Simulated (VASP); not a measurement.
# Be (P6_3/mmc) in VASP: further runs

Runs on Be. Level: PBEsol. Tasks: single point, relaxation of shape and atoms at fixed volume.

Program: VASP 6.6.1. These are calculated values, not measurements. Logs are shortened: lines on timing, memory, paths and dates and some standing lists are left out, and cuts for length are marked.

## (1) The cell of the first run

It takes space group P6_3/mmc (No. 194, hexagonal). Conventional cell: a = 2.334 Å, b = 2.334 Å, c = 3.655 Å, α = 90.00°, β = 90.00°, γ = 120.00°. Within 3.0 Å of Be (site symmetry -6m2) lie 12 Be at 2.27 to 2.33 Å.

## (2) Single point, PBEsol (8.62 Å³/atom)

Contents of INCAR:

```
PREC = Accurate ; ENCUT = 520
EDIFF = 1E-7 ; ISMEAR = 0
SIGMA = 0.1 ; LREAL = False
LASPH = True ; NELM = 100
ALGO = Fast ; ISIF = 2
LWAVE = False ; LCHARG = True
GGA = PS ; LELF = True
LVHAR = True ; NBANDS = 9
```

Contents of KPOINTS:

```
Automatic mesh
0
Gamma
  24 24 12
```

Contents of POSCAR:

```
Be
1.0
    2.3341860519      0.0000000000      0.0000000000
   -1.1670930260      2.0214644181      0.0000000000
    0.0000000000      0.0000000000      3.6548637730
Be
2
Direct
    0.3333333333      0.6666666667      0.2500000000
    0.6666666667      0.3333333333      0.7500000000
```

Potentials or basis: VASP PAW PBE potentials, release 64 (Be).

Started as:

```
$ cat potpaw_PBE.64/Be/POTCAR > POTCAR
$ mpirun -np 1 vasp_std > vasp.out
```

OUTCAR:

```text
PREC = Accurate
   ENCUT = 520
   EDIFF = 1E-7
   ISMEAR = 0
   LREAL = False
   LASPH = True
   NELM = 100
   ISIF = 2
   GGA = PS

 ion  position               nearest neighbor table
   1  0.333  0.667  0.250-   2 2.27   2 2.27   2 2.27   2 2.27   2 2.27   2 2.27
   2  0.667  0.333  0.750-   1 2.27   1 2.27   1 2.27   1 2.27   1 2.27   1 2.27

  LATTYP: Found a hexagonal cell.
 ALAT       =     2.3341860519
 C/A-ratio  =     1.5657979663

  Lattice vectors:

 A1 = (   2.3341860519,   0.0000000000,   0.0000000000)
 A2 = (  -1.1670930260,   2.0214644181,   0.0000000000)
 A3 = (   0.0000000000,   0.0000000000,   3.6548637730)

Analysis of symmetry for initial positions (statically):
=====================================================================
 Subroutine PRICEL returns:
 Original cell was already a primitive cell.

 Routine SETGRP: Setting up the symmetry group for a
 hexagonal supercell.

 Subroutine GETGRP returns: Found 24 space group operations
 (whereof 12 operations were pure point group operations)
 out of a pool of 24 trial point group operations.

The static configuration has the point symmetry D_3d.
 The point group associated with its full space group is D_6h.

Analysis of symmetry for dynamics (positions and initial velocities):
=====================================================================
 Subroutine PRICEL returns:
 Original cell was already a primitive cell.

 Routine SETGRP: Setting up the symmetry group for a
 hexagonal supercell.

 Subroutine GETGRP returns: Found 24 space group operations
 (whereof 12 operations were pure point group operations)
 out of a pool of 24 trial point group operations.

The dynamic configuration has the point symmetry D_3d.
 The point group associated with its full space group is D_6h.

 Subroutine INISYM returns: Found 24 space group operations
 (whereof 12 operations are pure point group operations),
 and found     1 'primitive' translations

----------------------------------------------------------------------------------------

                                     Primitive cell

  volume of cell :      17.2454

  direct lattice vectors                    reciprocal lattice vectors
     2.334186052  0.000000000  0.000000000     0.428414864  0.247345437  0.000000000
    -1.167093026  2.021464418  0.000000000     0.000000000  0.494690874  0.000000000
     0.000000000  0.000000000  3.654863773     0.000000000  0.000000000  0.273608009

  length of vectors
     2.334186052  2.334186052  3.654863773     0.494690874  0.494690874  0.273608009

[... 88 lines left out ...]
   POTIM  = 0.5000    time-step for ionic-motion
   TEBEG  =    0.0;   TEEND  =   0.0 temperature during run
   PSTRESS=    0.0 pullay stress
   NELECT =       4.0000    total number of electrons
   NUPDOWN=      -1.0000    fix difference up-down
   EMIN   =  10.00;   EMAX   =-10.00  energy-range for DOS
   EFERMI =   0.00;   METHOD = LEGACY
   ISMEAR =     0;   SIGMA  =   0.10  broadening in eV -4-tet -1-fermi 0-gaus
   EFERMI_NEDOS =   21; number of points for ismear=-14 and -15
   IALGO  =     68    algorithm
   IMIX   =      4    mixing-type and parameters
     AMIX     =   0.40;   BMIX     =  1.00
     AMIX_MAG =   1.60;   BMIX_MAG =  1.00
  volume/ion in A,a.u.               =       8.62        58.19
  Fermi-wavevector in a.u.,A,eV,Ry     =   1.005859  1.900798 13.765735  1.011753
  Thomas-Fermi vector in A             =   2.138565
   LORBIT       =      0    0 simple, 1 ext, 2 COOP (PROOUT), +10 PAW based schemes
   GGA     = PS    functional components
   LHFCALC =     F    Hartree Fock is set to
   AEXX    =    0.0000 exact exchange contribution
   IVDW    =     0    specifies the selected vdW correction
   LEPSILON=     F    determine dielectric tensor
   LRPA    =     F    only Hartree local field effects (RPA)
 non-spin polarized calculation
 RMM-DIIS sequential band-by-band and
 Gauss-broadening in eV      SIGMA  =   0.10
  energy-cutoff  :      520.00
  volume of cell :       17.25
 maximum number of plane-waves:       494
 NGX is ok and might be reduce to    18

 number of electron       4.0000000 magnetization

 Free energy of the ion-electron system (eV)
  ---------------------------------------------------
  ext. energy  EPLUGINS =         0.00000000
  ---------------------------------------------------
  free energy    TOTEN  =        -7.94529552 eV

  energy without entropy =       -7.94429453  energy(sigma->0) =       -7.94479502

 E-fermi :   6.2798     XC(G=0): -10.3269

 val. band max:        6.2753557335   @ k =   0.2917   0.0833   0.0000
 cond. band min:       6.2988754767   @ k =   0.2917   0.2500   0.0000
 fundamental gap:      0.0235197432
 Fermi energy:         6.2797501155

 k-point     1 :       0.0000    0.0000    0.0000
  band No.  band energies     occupation
      1      -4.5442      2.00000
      2       2.2207      2.00000
      3       7.2657      0.00000
      4      21.1621      0.00000
      5      21.1621      0.00000
      6      23.8666      0.00000
      7      23.8666      0.00000
      8      25.9498      0.00000
      9      31.9504      0.00000
[... 265 lines left out ...]
 k-point    24 :       0.4583    0.0417    0.0000
  band No.  band energies     occupation
      1       1.4768      2.00000
      2       3.4671      2.00000
      3       9.6388      0.00000
      4      12.5364      0.00000
      5      12.7520      0.00000
      6      14.1735      0.00000
      7      16.5745      0.00000
      8      22.0721      0.00000
      9      24.7323      0.00000

 [... further k-points ...]

------------------------ aborting loop because EDIFF is reached ----------------------------------------

  FORCE on cell =-STRESS in cart. coord.  units (eV):
  Direction    XX          YY          ZZ          XY          YZ          ZX
  --------------------------------------------------------------------------------------
  -------------------------------------------------------------------------------------
  Total       -1.0536715     -1.0536715     -1.0495179      0.0000000      0.0000000      0.0000000
  in kB      -97.8910664    -97.8910664    -97.5051779      0.0000000      0.0000000      0.0000000
  external PRESSURE =     -97.7624369 kB  Pullay stress =       0.0000000 kB

 VOLUME and BASIS-vectors are now :
 -----------------------------------------------------------------------------
  energy-cutoff  :      520.00
  volume of cell :       17.25
      direct lattice vectors                 reciprocal lattice vectors
     2.334186052  0.000000000  0.000000000     0.428414864  0.247345437  0.000000000
    -1.167093026  2.021464418  0.000000000     0.000000000  0.494690874  0.000000000
     0.000000000  0.000000000  3.654863773     0.000000000  0.000000000  0.273608009

 POSITION                                       TOTAL-FORCE (eV/Angst)
 -----------------------------------------------------------------------------------
     -0.00000      1.34764      0.91372         0.000000      0.000000      0.000000
      1.16709      0.67382      2.74115        -0.000000      0.000000      0.000000
 -----------------------------------------------------------------------------------
    total drift:                                0.000000     -0.000000      0.000000

  FREE ENERGIE OF THE ION-ELECTRON SYSTEM (eV)
  ---------------------------------------------------
  free  energy   TOTEN  =        -7.9452955165 eV

  energy  without entropy=       -7.9442945265  energy(sigma->0) =       -7.94479502
```

OSZICAR:

```text
N       E                     dE             d eps       ncg     rms          rms(c)
DAV:   1    -0.340238743813E+01   -0.34024E+01   -0.17298E+03  7782   0.360E+02
DAV:   2    -0.791664123383E+01   -0.45143E+01   -0.43725E+01 11590   0.521E+01
DAV:   3    -0.797235623236E+01   -0.55715E-01   -0.55425E-01  8738   0.381E+00
DAV:   4    -0.797244171959E+01   -0.85487E-04   -0.85485E-04  9584   0.161E-01
DAV:   5    -0.797244176704E+01   -0.47445E-07   -0.46675E-07  8709   0.342E-03    0.115E+00
RMM:   6    -0.795369875894E+01    0.18743E-01   -0.11108E-03  7848   0.336E-01    0.699E-01
RMM:   7    -0.794528944800E+01    0.84093E-02   -0.19625E-03  8058   0.343E-01    0.116E-02
RMM:   8    -0.794529510928E+01   -0.56613E-05   -0.77620E-05  8557   0.906E-02    0.476E-03
RMM:   9    -0.794529611892E+01   -0.10096E-05   -0.47645E-06  9028   0.156E-02    0.110E-03
RMM:  10    -0.794529576381E+01    0.35511E-06   -0.25553E-07  8669   0.498E-03    0.522E-04
RMM:  11    -0.794529553988E+01    0.22393E-06   -0.34437E-08  7880   0.152E-03    0.122E-04
RMM:  12    -0.794529551647E+01    0.23406E-07   -0.31057E-09  6423   0.652E-04
   1 F= -.79452955E+01 E0= -.79447950E+01  d E =-.100099E-02
```

stdout:

```text
POSCAR found type information on POSCAR Be
 POSCAR found :  1 types and       2 ions
 scaLAPACK will be used
 -----------------------------------------------------------------------------
|                                                                             |
|                                                                             |
|     You enforced a specific xc type in the INCAR file but a different       |
|     I HOPE YOU KNOW WHAT YOU ARE DOING!                                     |
|                                                                             |
 -----------------------------------------------------------------------------

 LDA part: xc-table for (Slater+PW92), standard interpolation
 POSCAR, INCAR and KPOINTS ok, starting setup
 FFT: planning ... GRIDC
 FFT: planning ... GRID_SOFT
 FFT: planning ... GRID
 WAVECAR not read
 entering main loop
```

Run time: 75 s. Hardware: 1 thread of Oxide Virtual Turin-like, shared host; peak memory 0.13 GiB.

Results:

```
Free energy            : -7.9453 eV
Pressure               : -9.8 GPa
Band gap on the k mesh : zero (bands 2 and 3 overlap by 2.00 eV)
```

Caveat: the cell stands under tension; the PAW data sets were made with another functional, which shifts forces and pressure a little.

(Part 1 of 2 ends here.)

The gap in the log of VASP goes by the Fermi energy; the results here count the filled bands.